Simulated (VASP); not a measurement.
Write the native input for VASP 6.6.1 that does the following.

```
Task                   : single point
Functional             : LDA
Potentials or basis    : VASP PAW LDA potentials, release 64 (Ir_sv_GW, Nb_sv)
Cutoff                 : 560 eV
k mesh                 : 5 × 5 × 5
Occupations            : fermi-dirac, width 0.05 eV
Spin                   : no spin polarisation
Dipole correction      : no
Further INCAR settings : ALGO = Normal; EDIFF = 1e-06; NBANDS = 72
```

The structure of Nb3Ir5 lies in POSCAR:

```
Nb3Ir5
1.0
    0.0000000000      3.9011272232      3.9011272232
    3.9011272232      0.0000000000      3.9011272232
    3.9011272232      3.9011272232      0.0000000000
Ir Nb
5 3
Direct
    0.0000000000      0.0000000000      0.0000000000
    0.0000000000      0.0000000000      0.5000000000
    0.0000000000      0.5000000000      0.0000000000
    0.0000000000      0.5000000000      0.5000000000
    0.5000000000      0.5000000000      0.5000000000
    0.5000000000      0.0000000000      0.0000000000
    0.5000000000      0.0000000000      0.5000000000
    0.5000000000      0.5000000000      0.0000000000
```

One way to write it, as run:

INCAR

```
SYSTEM = Nb3Ir5
PREC = Accurate ; ENCUT = 560
EDIFF = 1E-6 ; ISMEAR = -1
SIGMA = 0.05 ; LREAL = .FALSE.
LASPH = .TRUE. ; NELM = 120
ALGO = Normal ; ISIF = 2
LWAVE = .FALSE. ; LCHARG = .FALSE.
GGA = CA ; NBANDS = 72
GGA_COMPAT = .FALSE.
```

KPOINTS

```
Automatic mesh
0
G
  5 5 5
  0 0 0
```

Potentials or basis: VASP PAW LDA potentials, release 64 (Ir_sv_GW, Nb_sv).

Launch:

```console
$ cat potpaw_LDA.64/Ir_sv_GW/POTCAR potpaw_LDA.64/Nb_sv/POTCAR > POTCAR
$ mpirun -np 1 vasp_std > vasp.out
```

Results of the run:

The pressure is -0.4 GPa and the band gap on the k mesh is zero (bands 62 and 63 overlap by 1.38 eV).

Caveat: spin-orbit coupling is left out, which moves the levels of the heavy elements.

Run time: 4.2 min on 1 thread of Intel(R) Xeon(R) 6975P-C (Granite Rapids), on a shared host, peak memory 0.31 GiB.
